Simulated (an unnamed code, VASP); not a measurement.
One calculation of Ba2Al, two programs

```
Ba Al
1.0
     0.00000    4.96806    4.96806
     4.96806    0.00000    4.96806
     4.96806    4.96806    0.00000
Ba Al
4 2
Direct
  0.62500 0.62500 0.62500
  0.12500 0.62500 0.62500
  0.62500 0.62500 0.12500
  0.62500 0.12500 0.62500
  0.00000 0.00000 0.00000
  0.25000 0.25000 0.25000
```

Alike in both runs: functional PBE; k mesh 4 × 4 × 4; occupations gaussian, width 0.1 eV; no spin polarisation.

The unnamed code relaxed the structure, and its values are those at the end. VASP's run is a single point on that final structure, the one shown.

|  | VASP | unnamed code |
| --- | --- | --- |
| version | VASP 6.6.1 | unnamed code |
| potentials or method | VASP PAW PBE potentials, release 64 (Ba_sv, Al) | scalar-relativistic, plane waves, PAW |
| plane-wave cutoff (eV) | 520 | 420 |
| valence electrons in the cell | 46 | 46 |

```csv
,VASP,unnamed code,unnamed code less VASP
gap on the k mesh at the Fermi level (eV),none,none,-
pressure (GPa),0.8,0.3,-0.48
```

A gap of «none» marks a metal or a gap that the smearing closes.

Neither program's run includes spin-orbit coupling.

Cost of the runs:

- unnamed code: 20 s of wall time on 1 thread of an Intel Xeon Platinum 8488C (Sapphire Rapids), started by `dft run input.yaml --threads 1 --pin off --max-ram 2560MiB --backend cpu --events-out ev --progress --plain --runs-dir out`.

Each time is that of a single run on a shared host, so it is rough. The unnamed code's time covers its whole relaxation, of 5 steps. The unnamed code was a development build.
